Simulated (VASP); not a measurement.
Write the native input for VASP 6.6.1 that does the following.

* Task: single point
* Functional: PBE
* Dispersion: D3(BJ)
* Potentials or basis: VASP PAW PBE potentials, release 64 (Ta_pv, N)
* Cutoff: 520 eV
* k mesh: 12 × 12 × 1
* Occupations: gaussian, width 0.1 eV
* Spin: no spin polarisation
* Dipole correction: yes
* Further INCAR settings: ALGO = Normal; EDIFF = 1e-06; NBANDS = 36; NELMDL = -8

The structure of Ta2N lies in POSCAR:

```
Ta2N
1.0
    3.0708588097      0.0000000000      0.0000000000
   -1.5354294049      2.6594417407      0.0000000000
    0.0000000000      0.0000000000     22.2140388663
Ta N
4 2
Direct
    0.3333333333      0.6666666667      0.3086795460
    0.6666666667      0.3333333333      0.2025745983
    0.0000000000      1.0000000000      0.5880983168
    0.3333333333      0.6666666667      0.4819933690
    0.0000000000      0.0000000000      0.2556270722
   -0.3333333333      0.3333333333      0.5350458429
```

These files were run (other wordings do the same):

INCAR

```
PREC = Accurate ; ENCUT = 520
EDIFF = 1E-6 ; ISMEAR = 0
SIGMA = 0.1 ; LREAL = F
LASPH = T ; NELM = 120
ALGO = Normal ; ISIF = 2
LWAVE = F ; LCHARG = T
LDIPOL = T ; IDIPOL = 3
DIPOL = 0.5 0.5 0.395 ; GGA = PE
IVDW = 12 ; LELF = T
LVHAR = T ; LVACPOTAV = T
NBANDS = 36 ; GGA_COMPAT = F
NELMDL = -8
```

KPOINTS

```
regular mesh
0
Gamma
  12 12 1
```

Potentials or basis: VASP PAW PBE potentials, release 64 (Ta_pv, N).

The run is started by

```bash
$ cat potpaw_PBE.64/Ta_pv/POTCAR potpaw_PBE.64/N/POTCAR > POTCAR
$ mpirun -np 1 vasp_std > vasp.out
```

It gave:

```yaml
Largest_force: 0.922 eV/Å
Band_gap_on_the_k_mesh: zero (bands 27 and 28 overlap by 1.23 eV)
Dispersion_energy_per_atom: -0.347 eV
```

Caveat: spin-orbit coupling is left out, which moves the levels of the heavy elements.

It took 6.3 min on 1 thread of Intel Xeon 8259CL (shared host), peak memory 0.36 GiB.
